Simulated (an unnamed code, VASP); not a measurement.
## PbS, level by level in two programs

```
Pb S
1.0
     0.00000    2.94585    2.94585
     2.94585    0.00000    2.94585
     2.94585    2.94585    0.00000
Pb S
1 1
Direct
  0.00000 0.00000 0.00000
  0.50000 0.50000 0.50000
```

Single points on this cell with VASP 6.6.1 and the unnamed code. Each row is one pair of runs. Alike in all rows: spin: off; k mesh: 4 × 4 × 4; smearing: fermi-dirac, width 0.05 eV; VASP's potentials, cutoff: VASP PAW PBE potentials, release 64 (Pb_d, S), 520 eV; the unnamed code's potentials, cutoff: unnamed-code PAW, 420 eV.

```tsv
level	gap on the k mesh at the Fermi level (eV), VASP	gap on the k mesh at the Fermi level (eV), the unnamed code	least direct gap on the mesh (eV), VASP	least direct gap on the mesh (eV), the unnamed code	pressure (GPa), VASP	pressure (GPa), the unnamed code
HSE06	0.71	?	0.71	?	2.4	?
PBEsol-based screened hybrid	0.62	0.61	0.62	0.61	0.3	0.4
PBE0	1.39	1.32	1.39	1.32	2.3	2.6
```

**Question.** Fill in what the unnamed code gave in row 1.

**Answer.** gap on the k mesh at the Fermi level (eV): 0.70; least direct gap on the mesh (eV): 0.70; pressure (GPa): 2.6.

The k mesh is coarse, so the values compare programs but aren't converged. Spin-orbit coupling is off throughout.

The hosts were shared, and the unnamed code was a development build.
